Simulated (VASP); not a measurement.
# ZrC in VASP: a series of runs

Runs on ZrC. Level: PBE. Tasks: single point, relaxation of cell and atoms.

Everything below comes from runs of VASP 6.6.1. Logs are shortened: lines on timing, memory, paths and dates and some standing lists are left out, and cuts for length are marked.

**1. The cell of the first run**

Symmetry: Fm-3m, No. 225, cubic system. The conventional cell has a = 4.661 Å, b = 4.661 Å, c = 4.661 Å, α = 90.00°, β = 90.00°, γ = 90.00°. Zr (site symmetry m-3m) has 6 C at 2.33 Å within 3.1 Å. C (site symmetry m-3m) has 6 Zr at 2.33 Å within 3.1 Å.

**2. Single point, PBE (12.66 Å³/atom)**

INCAR reads:

```
  ALGO = Normal
  EDIFF = 1E-6
  ENCUT = 600
  GGA = PE
  GGA_COMPAT = False
  ISIF = 2
  ISMEAR = 0
  LASPH = True
  LCHARG = True
  LELF = True
  LREAL = False
  LVHAR = True
  LWAVE = False
  NBANDS = 15
  NELM = 120
  PREC = Accurate
  SIGMA = 0.1
```

KPOINTS reads:

```
k-points
0
Gamma
  16 16 16
```

POSCAR reads:

```
ZrC
1.0
    0.0000000000      2.3305199661      2.3305199661
    2.3305199661      0.0000000000      2.3305199661
    2.3305199661      2.3305199661      0.0000000000
Zr C
1 1
Direct
    0.5000000000      0.5000000000      0.5000000000
    0.0000000000      0.0000000000      0.0000000000
```

Potentials or basis: VASP PAW PBE potentials, release 64 (Zr_sv, C).

Command:

```
cat potpaw_PBE.64/Zr_sv/POTCAR potpaw_PBE.64/C/POTCAR > POTCAR
mpirun -np 1 vasp_std > vasp.out
```

OUTCAR:

```text
EDIFF = 1E-6
   ENCUT = 600
   GGA = PE
   ISIF = 2
   ISMEAR = 0
   LASPH = True
   LREAL = False
   NELM = 120
   PREC = Accurate

 ion  position               nearest neighbor table
   1  0.500  0.500  0.500-   2 2.33   2 2.33   2 2.33   2 2.33   2 2.33   2 2.33
   2  0.000  0.000  0.000-   1 2.33   1 2.33   1 2.33   1 2.33   1 2.33   1 2.33

  LATTYP: Found a face centered cubic cell.
 ALAT       =     4.6610399322

  Lattice vectors:

 A1 = (   0.0000000000,   2.3305199661,   2.3305199661)
 A2 = (   2.3305199661,   0.0000000000,   2.3305199661)
 A3 = (   2.3305199661,   2.3305199661,   0.0000000000)

Analysis of symmetry for initial positions (statically):
=====================================================================
 Subroutine PRICEL returns:
 Original cell was already a primitive cell.

 Routine SETGRP: Setting up the symmetry group for a
 face centered cubic supercell.

 Subroutine GETGRP returns: Found 48 space group operations
 (whereof 48 operations were pure point group operations)
 out of a pool of 48 trial point group operations.

The static configuration has the point symmetry O_h .

Analysis of symmetry for dynamics (positions and initial velocities):
=====================================================================
 Subroutine PRICEL returns:
 Original cell was already a primitive cell.

 Routine SETGRP: Setting up the symmetry group for a
 face centered cubic supercell.

 Subroutine GETGRP returns: Found 48 space group operations
 (whereof 48 operations were pure point group operations)
 out of a pool of 48 trial point group operations.

The dynamic configuration has the point symmetry O_h .

 Subroutine INISYM returns: Found 48 space group operations
 (whereof 48 operations are pure point group operations),
 and found     1 'primitive' translations

----------------------------------------------------------------------------------------

                                     Primitive cell

  volume of cell :      25.3156

  direct lattice vectors                    reciprocal lattice vectors
     0.000000000  2.330519966  2.330519966    -0.214544397  0.214544397  0.214544397
     2.330519966  0.000000000  2.330519966     0.214544397 -0.214544397  0.214544397
     2.330519966  2.330519966  0.000000000     0.214544397  0.214544397 -0.214544397

  length of vectors
     3.295852943  3.295852943  3.295852943     0.371601795  0.371601795  0.371601795

  position of ions in fractional coordinates (direct lattice)
     0.500000000  0.500000000  0.500000000
     0.000000000  0.000000000  0.000000000

  ion indices of the primitive-cell ions
   primitive index   ion index
                 1           1
[... 87 lines left out ...]
   EFERMI =   0.00;   METHOD = LEGACY
   ISMEAR =     0;   SIGMA  =   0.10  broadening in eV -4-tet -1-fermi 0-gaus
   EFERMI_NEDOS =   21; number of points for ismear=-14 and -15
   IALGO  =     38    algorithm
   IMIX   =      4    mixing-type and parameters
     AMIX     =   0.40;   BMIX     =  1.00
     AMIX_MAG =   1.60;   BMIX_MAG =  1.00
  volume/ion in A,a.u.               =      12.66        85.42
  Fermi-wavevector in a.u.,A,eV,Ry     =   1.404921  2.654916 26.855232  1.973804
  Thomas-Fermi vector in A             =   2.527434
   LORBIT       =      0    0 simple, 1 ext, 2 COOP (PROOUT), +10 PAW based schemes
   GGA     = PE    functional components
   LHFCALC =     F    Hartree Fock is set to
   AEXX    =    0.0000 exact exchange contribution
   IVDW    =     0    specifies the selected vdW correction
   LEPSILON=     F    determine dielectric tensor
   LRPA    =     F    only Hartree local field effects (RPA)
 non-spin polarized calculation
 Gauss-broadening in eV      SIGMA  =   0.10
  energy-cutoff  :      600.00
  volume of cell :       25.32
 maximum number of plane-waves:       877
   NGX = 13   NGY = 13   NGZ = 13

 number of electron      16.0000000 magnetization

 Free energy of the ion-electron system (eV)
  ---------------------------------------------------
  ext. energy  EPLUGINS =         0.00000000
  ---------------------------------------------------
  free energy    TOTEN  =       -19.44437189 eV

  energy without entropy =      -19.44260942  energy(sigma->0) =      -19.44349066

 E-fermi :   9.8942     XC(G=0): -12.2585

 val. band max:        9.8754289361   @ k =   0.3125   0.2500   0.0000
 cond. band min:       9.9250759240   @ k =   0.4375   0.4375   0.0000
 fundamental gap:      0.0496469879
 Fermi energy:         9.8941533654

 k-point     1 :       0.0000    0.0000    0.0000
  band No.  band energies     occupation
      1     -38.1019      2.00000
      2     -15.7951      2.00000
      3     -15.7951      2.00000
      4     -15.7951      2.00000
      5      -1.4896      2.00000
      6      10.8461      0.00000
      7      10.8461      0.00000
      8      10.8461      0.00000
      9      11.0088      0.00000
     10      11.0088      0.00000
     11      11.0088      0.00000
     12      12.7921      0.00000
     13      12.7921      0.00000
     14      17.5047      0.00000
[... 401 lines left out ...]
      2     -15.8870      2.00000
      3     -15.8193      2.00000
      4     -15.7967      2.00000
      5      -1.2463      2.00000
      6       9.4982      2.00000
      7       9.7062      1.99215
      8       9.8565      1.40601
      9      11.1560      0.00000
     10      11.7977      0.00000
     11      11.8730      0.00000
     12      13.4343      0.00000
     13      14.3081      0.00000
     14      18.0072      0.00000
     15      21.0753      0.00000

 [... further k-points ...]

------------------------ aborting loop because EDIFF is reached ----------------------------------------

  FORCE on cell =-STRESS in cart. coord.  units (eV):
  Direction    XX          YY          ZZ          XY          YZ          ZX
  --------------------------------------------------------------------------------------
  -------------------------------------------------------------------------------------
  Total        1.1659865      1.1659865      1.1659865      0.0000000      0.0000000     -0.0000000
  in kB       73.7930770     73.7930770     73.7930770      0.0000000      0.0000000     -0.0000000
  external PRESSURE =      73.7930770 kB  Pullay stress =       0.0000000 kB

 VOLUME and BASIS-vectors are now :
 -----------------------------------------------------------------------------
  energy-cutoff  :      600.00
  volume of cell :       25.32
      direct lattice vectors                 reciprocal lattice vectors
     0.000000000  2.330519966  2.330519966    -0.214544397  0.214544397  0.214544397
     2.330519966  0.000000000  2.330519966     0.214544397 -0.214544397  0.214544397
     2.330519966  2.330519966  0.000000000     0.214544397  0.214544397 -0.214544397

 POSITION                                       TOTAL-FORCE (eV/Angst)
 -----------------------------------------------------------------------------------
      2.33052      2.33052      2.33052        -0.000000     -0.000000     -0.000000
      0.00000      0.00000      0.00000         0.000000      0.000000      0.000000
 -----------------------------------------------------------------------------------
    total drift:                                0.000000      0.000000      0.000000

  FREE ENERGIE OF THE ION-ELECTRON SYSTEM (eV)
  ---------------------------------------------------
  free  energy   TOTEN  =       -19.4443718884 eV

  energy  without entropy=      -19.4426094217  energy(sigma->0) =      -19.44349066
```

OSZICAR:

```text
N       E                     dE             d eps       ncg     rms          rms(c)
DAV:   1     0.110844114683E+03    0.11084E+03   -0.93246E+03  4350   0.120E+03
DAV:   2    -0.162042930825E+02   -0.12705E+03   -0.11891E+03  5533   0.306E+02
DAV:   3    -0.227374261730E+02   -0.65331E+01   -0.64913E+01  7248   0.592E+01
DAV:   4    -0.228775149671E+02   -0.14009E+00   -0.14000E+00  5236   0.615E+00
DAV:   5    -0.228790531946E+02   -0.15382E-02   -0.15382E-02  5799   0.566E-01    0.214E+01
DAV:   6    -0.195442837837E+02    0.33348E+01   -0.62427E+00  5116   0.228E+01    0.751E+00
DAV:   7    -0.194570503136E+02    0.87233E-01   -0.58841E-01  5002   0.584E+00    0.655E+00
DAV:   8    -0.194809022295E+02   -0.23852E-01   -0.31011E-01  5317   0.438E+00    0.534E+00
DAV:   9    -0.194459295424E+02    0.34973E-01   -0.54968E-02  4882   0.171E+00    0.112E+00
DAV:  10    -0.194443836539E+02    0.15459E-02   -0.67760E-03  5659   0.665E-01    0.948E-02
DAV:  11    -0.194443800414E+02    0.36125E-05   -0.18457E-04  5094   0.131E-01    0.551E-02
DAV:  12    -0.194443739143E+02    0.61271E-05   -0.44582E-06  5425   0.189E-02    0.177E-02
DAV:  13    -0.194443719627E+02    0.19516E-05   -0.25763E-06  5429   0.104E-02    0.411E-03
DAV:  14    -0.194443718884E+02    0.74305E-07   -0.94028E-08  2770   0.207E-03
   1 F= -.19444372E+02 E0= -.19443491E+02  d E =-.176247E-02
```

stdout:

```text
POSCAR found type information on POSCAR ZrC
 POSCAR found :  2 types and       2 ions
 scaLAPACK will be used
 LDA part: xc-table for (Slater+PW92), standard interpolation
 POSCAR, INCAR and KPOINTS ok, starting setup
 FFT: planning ... GRIDC
 FFT: planning ... GRID_SOFT
 FFT: planning ... GRID
 WAVECAR not read
 entering main loop
```

It took 79 s on 1 thread of Intel Xeon 8481C, shared host; peak memory 0.21 GiB.

What came out:

```
Free energy            : -19.4444 eV
Pressure               : 7.4 GPa
Band gap on the k mesh : zero (bands 8 and 9 overlap by 1.32 eV)
```

Levels at points of the mesh, in eV from the Fermi level:
```tsv
k point	band 6	band 7	band 8	band 9	band 10	band 11
(0.00, 0.00, 0.00)	0.95	0.95	0.95	1.11	1.11	1.11
(0.50, 0.00, 0.00)	-5.38	-3.01	-3.01	4.65	4.65	5.50
(0.50, 0.50, 0.00)	-2.01	-1.83	0.10	0.10	4.60	5.86
```

Caveat: the cell stands under pressure.

(Continued in part 2 of 2.)

The gap in the log of VASP goes by the Fermi energy; the results here count the filled bands.